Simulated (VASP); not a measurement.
Input of a VASP 6.6.1 run:

Contents of POSCAR:

```
BN
1.0
    2.6560971858      0.0000000000      0.0000000000
   -1.3280485929      2.3002476378      0.0000000000
    0.0000000000      0.0000000000      4.2268550000
B N
2 2
Direct
    0.6666666667      0.3333333333      0.9997240000
    0.3333333333      0.6666666667      0.4997240000
    0.6666666667      0.3333333333      0.6252760000
    0.3333333333      0.6666666667      0.1252760000
```

Contents of INCAR.step1:

```
ALGO     = Normal         # electronic algorithm
EDIFF    = 1E-5           # SCF threshold, eV
ENCUT    = 660            # plane-wave cutoff, eV
GGA      = PE             # functional
GGA_COMPAT= False        
ISMEAR   = 0              # smearing method
LASPH    = True           # aspherical terms in the spheres
LCHARG   = False          # write CHGCAR
LREAL    = False          # projectors in reciprocal space
LWAVE    = True           # write WAVECAR
NBANDS   = 16             # bands
NELM     = 120            # most SCF steps
PREC     = Accurate       # precision mode
SIGMA    = 0.05           # smearing width, eV
```

File INCAR.step2:

```
ALGO     = Normal         # electronic algorithm
EDIFF    = 1E-6           # SCF threshold, eV
ENCUT    = 660            # plane-wave cutoff, eV
GGA_COMPAT= False        
ISIF     = 2              # what is computed and relaxed
ISMEAR   = 0              # smearing method
ISTART   = 1            
LASPH    = True           # aspherical terms in the spheres
LCHARG   = False          # write CHGCAR
LMIXTAU  = True         
LREAL    = False          # projectors in reciprocal space
LWAVE    = False          # write WAVECAR
METAGGA  = R2SCAN         # meta-GGA
NBANDS   = 16             # bands
NELM     = 120            # most SCF steps
PREC     = Accurate       # precision mode
SIGMA    = 0.05           # smearing width, eV
```

KPOINTS

```
k-points
0
Gamma
  12 12 6
```

Potentials or basis: VASP PAW PBE potentials, release 64 (B, N).

The run is started by

```console
$ cat potpaw_PBE.64/B/POTCAR potpaw_PBE.64/N/POTCAR > POTCAR
$ cp INCAR.step1 INCAR
$ mpirun -np 1 vasp_std > vasp.out
$ cp INCAR.step2 INCAR
$ mpirun -np 1 vasp_std > vasp.out
```

(1) Predict the largest force.

(2) Estimate the band gap on the k mesh.

Answers

(1) 0.030 eV/Å.

(2) 5.93 eV (least direct gap 8.17 eV).

Caveat: the cell differs from its parent crystal (strain +0.040 along x and y, +0.000 along z); the PAW data sets were made with another functional, which shifts forces and pressure a little.

The r2SCAN single point behind this (4 atoms in its input) took 1.8 min of wall time on one MPI rank of Intel Xeon 8481C. The host was shared with other jobs.
